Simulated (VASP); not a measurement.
# TiNbB4 (P6/mmm) in VASP: single point with LDA

Aim: the single point of TiNbB4 with LDA.

All numbers are computed with VASP 6.6.1; they aren't measurements. Logs are shortened: lines on timing, memory, paths and dates and some standing lists are left out, and cuts for length are marked.

**1. The cell of the first run**

It takes space group P6/mmm (No. 191, hexagonal). The conventional cell has a = 3.071 Å, b = 3.071 Å, c = 6.565 Å, α = 90.00°, β = 90.00°, γ = 120.00°. Ti (site symmetry 6/mmm) has 12 B at 2.38 Å and 6 Ti at 3.07 Å within 3.1 Å. Nb (site symmetry 6/mmm) has 12 B at 2.46 Å and 6 Nb at 3.07 Å and 2 Ti at 3.28 Å within 3.3 Å. B (site symmetry 3m) has 3 B at 1.77 Å and 3 Ti at 2.38 Å and 3 Nb at 2.46 Å within 2.5 Å.

**2. Single point, LDA**

INCAR

```
SYSTEM = TiNbB4
  ALGO = Normal
  EDIFF = 1E-6
  ENCUT = 500
  GGA_COMPAT = .False.
  ISIF = 2
  ISMEAR = 1
  LASPH = .True.
  LCHARG = .False.
  LREAL = .False.
  LWAVE = .False.
  NBANDS = 28
  NELM = 120
  PREC = Accurate
  SIGMA = 0.1
```

KPOINTS

```
k-points
0
Gamma
  8 8 4
  0 0 0
```

POSCAR

```
TiNbB4
1.0
    3.0710600000      0.0000000000      0.0000000000
   -1.5355300000      2.6596200000      0.0000000000
    0.0000000000      0.0000000000      6.5652900000
Ti Nb B
1 1 4
Direct
    0.0000000000      0.0000000000      0.5000000000
    0.0000000000      0.0000000000      0.0000000000
    0.3333333333      0.6666666667      0.7407700000
    0.3333333333      0.6666666667      0.2592300000
    0.6666666667      0.3333333333      0.7407700000
    0.6666666667      0.3333333333      0.2592300000
```

Potentials or basis: VASP PAW LDA potentials, release 64 (Ti_sv, Nb_sv, B).

Started as:

```console
> cat potpaw_LDA.64/Ti_sv/POTCAR potpaw_LDA.64/Nb_sv/POTCAR potpaw_LDA.64/B/POTCAR > POTCAR
> mpirun -np 1 vasp_std > vasp.out
```

OUTCAR:

```text
SYSTEM = TiNbB4
   EDIFF = 1E-6
   ENCUT = 500
   ISIF = 2
   ISMEAR = 1
   LASPH = .True.
   LREAL = .False.
   NELM = 120
   PREC = Accurate

 ion  position               nearest neighbor table
   1  0.000  0.000  0.500-   3 2.38   4 2.38   5 2.38   6 2.38   5 2.38   6 2.38   3 2.38   4 2.38
                             5 2.38   6 2.38   3 2.38   4 2.38
   2  0.000  0.000  0.000-   3 2.46   4 2.46   5 2.46   6 2.46   5 2.46   6 2.46   3 2.46   4 2.46
                             5 2.46   6 2.46   3 2.46   4 2.46
   3  0.333  0.667  0.741-   5 1.77   5 1.77   5 1.77   1 2.38   1 2.38   1 2.38   2 2.46   2 2.46
                             2 2.46
   4  0.333  0.667  0.259-   6 1.77   6 1.77   6 1.77   1 2.38   1 2.38   1 2.38   2 2.46   2 2.46
                             2 2.46
   5  0.667  0.333  0.741-   3 1.77   3 1.77   3 1.77   1 2.38   1 2.38   1 2.38   2 2.46   2 2.46
                             2 2.46
   6  0.667  0.333  0.259-   4 1.77   4 1.77   4 1.77   1 2.38   1 2.38   1 2.38   2 2.46   2 2.46
                             2 2.46

  LATTYP: Found a hexagonal cell.
 ALAT       =     3.0710600000
 C/A-ratio  =     2.1377928142

  Lattice vectors:

 A1 = (   3.0710600000,   0.0000000000,   0.0000000000)
 A2 = (  -1.5355300000,   2.6596200000,   0.0000000000)
 A3 = (   0.0000000000,   0.0000000000,   6.5652900000)

Analysis of symmetry for initial positions (statically):
=====================================================================
 Subroutine PRICEL returns:
 Original cell was already a primitive cell.

 Routine SETGRP: Setting up the symmetry group for a
 hexagonal supercell.

 Subroutine GETGRP returns: Found 24 space group operations
 (whereof 24 operations were pure point group operations)
 out of a pool of 24 trial point group operations.

The static configuration has the point symmetry D_6h.

Analysis of symmetry for dynamics (positions and initial velocities):
=====================================================================
 Subroutine PRICEL returns:
 Original cell was already a primitive cell.

 Routine SETGRP: Setting up the symmetry group for a
 hexagonal supercell.

 Subroutine GETGRP returns: Found 24 space group operations
 (whereof 24 operations were pure point group operations)
 out of a pool of 24 trial point group operations.

The dynamic configuration has the point symmetry D_6h.

 Subroutine INISYM returns: Found 24 space group operations
 (whereof 24 operations are pure point group operations),
 and found     1 'primitive' translations

----------------------------------------------------------------------------------------
[... 107 lines left out ...]
   ISIF   =      2    stress and relaxation
   ISYM   =      2    0-nonsym 1-usesym 2-fastsym
   POTIM  = 0.5000    time-step for ionic-motion
   TEBEG  =    0.0;   TEEND  =   0.0 temperature during run
   PSTRESS=    0.0 pullay stress
   NELECT =      37.0000    total number of electrons
   NUPDOWN=      -1.0000    fix difference up-down
   EMIN   =  10.00;   EMAX   =-10.00  energy-range for DOS
   EFERMI =   0.00;   METHOD = LEGACY
   ISMEAR =     1;   SIGMA  =   0.10  broadening in eV -4-tet -1-fermi 0-gaus
   EFERMI_NEDOS =   21; number of points for ismear=-14 and -15
   IALGO  =     38    algorithm
   IMIX   =      4    mixing-type and parameters
     AMIX     =   0.40;   BMIX     =  1.00
     AMIX_MAG =   1.60;   BMIX_MAG =  1.00
  volume/ion in A,a.u.               =       8.94        60.31
  Fermi-wavevector in a.u.,A,eV,Ry     =   1.446621  2.733718 28.473085  2.092713
  Thomas-Fermi vector in A             =   2.564669
   LORBIT       =      0    0 simple, 1 ext, 2 COOP (PROOUT), +10 PAW based schemes
   GGA     = CA    functional components
   LHFCALC =     F    Hartree Fock is set to
   AEXX    =    0.0000 exact exchange contribution
   IVDW    =     0    specifies the selected vdW correction
   LEPSILON=     F    determine dielectric tensor
   LRPA    =     F    only Hartree local field effects (RPA)
 non-spin polarized calculation
 Methfessel and Paxton  Order N= 1 SIGMA  =   0.10
  energy-cutoff  :      500.00
  volume of cell :       53.62
 maximum number of plane-waves:      1391
 NGX is ok and might be reduce to    24

 number of electron      37.0000000 magnetization

 Free energy of the ion-electron system (eV)
  ---------------------------------------------------
  ext. energy  EPLUGINS =         0.00000000
  ---------------------------------------------------
  free energy    TOTEN  =       -55.48227233 eV

  energy without entropy =      -55.48280093  energy(sigma->0) =      -55.48244853

 E-fermi :  11.2433     XC(G=0): -13.0627

 val. band max:       11.2396976667   @ k =   0.0000   0.0000   0.5000
 cond. band min:      11.3227885867   @ k =   0.0000   0.0000   0.5000
 fundamental gap:      0.0830909201
 Fermi energy:        11.2432543962

 k-point     1 :       0.0000    0.0000    0.0000
  band No.  band energies     occupation
      1     -45.2412      2.00000
      2     -44.0455      2.00000
      3     -22.1403      2.00000
      4     -21.6804      2.00000
      5     -21.6804      2.00000
      6     -20.5496      2.00000
[... 733 lines left out ...]
     27      16.4233      0.00000
     28      16.8105      0.00000

 [... further k-points ...]

------------------------ aborting loop because EDIFF is reached ----------------------------------------

  FORCE on cell =-STRESS in cart. coord.  units (eV):
  Direction    XX          YY          ZZ          XY          YZ          ZX
  --------------------------------------------------------------------------------------
  -------------------------------------------------------------------------------------
  Total       -3.5886208     -3.5886316     -4.6437405      0.0000000      0.0000000      0.0000000
  in kB     -107.2201339   -107.2204583   -138.7448012      0.0000000      0.0000000      0.0000000
  external PRESSURE =    -117.7284645 kB  Pullay stress =       0.0000000 kB

 VOLUME and BASIS-vectors are now :
 -----------------------------------------------------------------------------
  energy-cutoff  :      500.00
  volume of cell :       53.62
      direct lattice vectors                 reciprocal lattice vectors
     3.071060000  0.000000000  0.000000000     0.325620470  0.187996781  0.000000000
    -1.535530000  2.659620000  0.000000000     0.000000000  0.375993563  0.000000000
     0.000000000  0.000000000  6.565290000     0.000000000  0.000000000  0.152316196

 POSITION                                       TOTAL-FORCE (eV/Angst)
 -----------------------------------------------------------------------------------
      0.00000      0.00000      3.28265        -0.000000      0.000000     -0.000000
      0.00000      0.00000      0.00000        -0.000000      0.000000     -0.000000
     -0.00000      1.77308      4.86337         0.000000     -0.000000      0.101050
     -0.00000      1.77308      1.70192        -0.000000      0.000000     -0.101050
      1.53553      0.88654      4.86337        -0.000000     -0.000000      0.101050
      1.53553      0.88654      1.70192         0.000000      0.000000     -0.101050
 -----------------------------------------------------------------------------------
    total drift:                               -0.000000      0.000000      0.000000

  FREE ENERGIE OF THE ION-ELECTRON SYSTEM (eV)
  ---------------------------------------------------
  free  energy   TOTEN  =       -55.4822723305 eV

  energy  without entropy=      -55.4828009346  energy(sigma->0) =      -55.48244853
```

stdout:

```text
POSCAR found type information on POSCAR TiNbB
 POSCAR found :  3 types and       6 ions
 scaLAPACK will be used
 LDA part: xc-table for (Slater(with rela. corr.)+CA(PZ))
 , standard interpolation
 POSCAR, INCAR and KPOINTS ok, starting setup
 FFT: planning ... GRIDC
 FFT: planning ... GRID_SOFT
 FFT: planning ... GRID
 WAVECAR not read
 entering main loop
```

Run time: 65 s. Hardware: 1 thread of Intel Xeon (Emerald Rapids), shared host; peak memory 0.17 GiB.

Results:

```yaml
Free_energy: -55.4823 eV
Pressure: -11.8 GPa
Largest_force: 0.101 eV/Å
Band_gap_on_the_k_mesh: zero (an odd number of electrons rules out a gap without spin polarisation)
```

Forces on the atoms (eV/Å):
```
Ti   0.000  0.000  0.000
Nb   0.000  0.000  0.000
B    0.000  0.000  0.101
B    0.000  0.000 -0.101
B    0.000  0.000  0.101
B    0.000  0.000 -0.101
```

Stress tensor (GPa, compression positive):
```
-10.72   0.00   0.00
  0.00 -10.72   0.00
  0.00   0.00 -13.87
```

Levels at points of the mesh, in eV from the Fermi level:
| k point | band 15 | band 16 | band 17 | band 18 | band 19 | band 20 | band 21 | band 22 |
| --- | --- | --- | --- | --- | --- | --- | --- | --- |
| (0.00, 0.00, 0.00) | -2.75 | -1.32 | -1.32 | -0.99 | -0.99 | -0.40 | -0.40 | 1.11 |
| (0.50, 0.00, 0.00) | -4.21 | -3.80 | -3.27 | -3.21 | 0.80 | 2.17 | 2.36 | 2.39 |
| (0.00, 0.00, 0.50) | -2.64 | -2.64 | -0.91 | -0.23 | -0.23 | 0.00 | 0.08 | 0.08 |
| (0.50, 0.00, 0.50) | -4.34 | -4.24 | -3.17 | -3.01 | 1.03 | 1.26 | 2.41 | 2.58 |

Caveat: the cell stands under tension; an odd number of electrons without spin polarisation forces a metal; a magnetic or distorted state may lie lower.

The gap in the log of VASP goes by the Fermi energy; the results here count the filled bands.